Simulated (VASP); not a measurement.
A run of VASP 6.6.1 is set up as follows.

The input INCAR:

```
SYSTEM = LiMg6Mo
PREC = Accurate
ENCUT = 520
EDIFF = 1E-6
ISMEAR = 1
SIGMA = 0.1
LREAL = .False.
LASPH = .True.
NELM = 60
ALGO = Fast
ISIF = 2
LWAVE = .False.
LCHARG = .False.
GGA = B5
ALDAX = 1.0
AGGAX = 1.0
AGGAC = 1.0
ALDAC = 0.0
NBANDS = 24
```

The input KPOINTS:

```
Automatic mesh
0
Gamma
  6 5 5
  0 0 0
```

POSCAR

```
LiMg6Mo
1.0
    4.1795073591     -0.0152106096      0.0042270875
   -0.0106599551      4.1679921217      4.3934256079
    0.0191703597     -4.2193356976      4.4434354564
Mo Mg Li
1 6 1
Direct
    0.0000000000      0.1226350000      0.1226350000
    0.5000000000      0.3540820000      0.3540820000
    0.5000000000      0.8929720000      0.8929720000
    0.5000000000      0.3674410000      0.8804880000
    0.5000000000      0.8804880000      0.3674410000
    0.0000000000      0.1282850000      0.6225930000
    0.0000000000      0.6225930000      0.1282850000
    0.0000000000      0.6315080000      0.6315080000
```

Potentials or basis: VASP PAW PBE potentials, release 64 (Mo_sv, Mg, Li_sv).

Launch:

```bash
$ cat potpaw_PBE.64/Mo_sv/POTCAR potpaw_PBE.64/Mg/POTCAR potpaw_PBE.64/Li_sv/POTCAR > POTCAR
$ mpirun -np 1 vasp_std > vasp.out
```

Problem. Predict the band gap on the k mesh.

Solution. Zero (an odd number of electrons rules out a gap without spin polarisation).

Problem. What does it give for the largest force?

Solution. 0.082 eV/Å.

Forces in eV/Å, atoms in the order of the input:
```
Mo   0.000  0.000  0.035
Mg  -0.002  0.018  0.057
Mg   0.002 -0.018 -0.043
Mg   0.004  0.075  0.032
Mg  -0.004 -0.076 -0.006
Mg  -0.002 -0.037 -0.009
Mg   0.002  0.041 -0.013
Li   0.001 -0.002 -0.052
```

Caveat: the PAW data sets were made with another functional, which shifts forces and pressure a little.

The BLYP single point behind this (8 atoms in its input) took 3.5 min on one MPI rank of Intel Xeon 6975P-C (Granite Rapids). The host was shared with other jobs.
